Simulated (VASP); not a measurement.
C: single point with LDA

Crystal: C.

```xyz
2
Lattice="2.4260 0.0000 0.0000 -1.2130 2.1009 0.0000 0.0000 0.0000 3.0733" Properties=species:S:1:pos:R:3 pbc="T T T"
C     0.0000    1.4006    0.0000
C     1.2130    0.7003    0.0000
```

```
Program                : VASP 6.6.1
Task                   : single point
Functional             : LDA
Potentials or basis    : VASP PAW LDA potentials, release 64 (C)
Cutoff                 : 520 eV
k mesh                 : 24 × 24 × 14
Occupations            : gaussian, width 0.1 eV
Spin                   : no spin polarisation
Dipole correction      : no
Further INCAR settings : ALGO = Normal; EDIFF = 1e-07; NBANDS = 11
```

```
Pressure               : 10.9 GPa
Band gap on the k mesh : zero (bands 4 and 5 overlap by 2.23 eV)
```

Stress tensor (GPa, compression positive):
```
11.40  0.00  0.00
 0.00 11.40  0.00
 0.00  0.00  9.87
```

Levels at points of the mesh, in eV from the Fermi level:
| k point | band 1 | band 2 | band 3 | band 4 | band 5 | band 6 | band 7 | band 8 |
| --- | --- | --- | --- | --- | --- | --- | --- | --- |
| (0.00, 0.00, 0.00) | -19.96 | -6.27 | -3.00 | -3.00 | 4.61 | 8.53 | 8.53 | 12.36 |
| (0.50, 0.00, 0.00) | -14.39 | -13.61 | -6.55 | -1.20 | 3.17 | 7.58 | 11.53 | 11.60 |
| (0.00, 0.00, 0.50) | -19.36 | -9.38 | -2.92 | -2.92 | 8.74 | 8.74 | 11.55 | 12.38 |
| (0.50, 0.00, 0.50) | -13.93 | -13.24 | -6.43 | -3.57 | 0.35 | 8.35 | 13.48 | 19.40 |

Run time: 84 s on 1 thread of Intel Xeon 8259CL, on a shared host, peak memory 0.17 GiB.

Caveat: the cell stands under pressure.
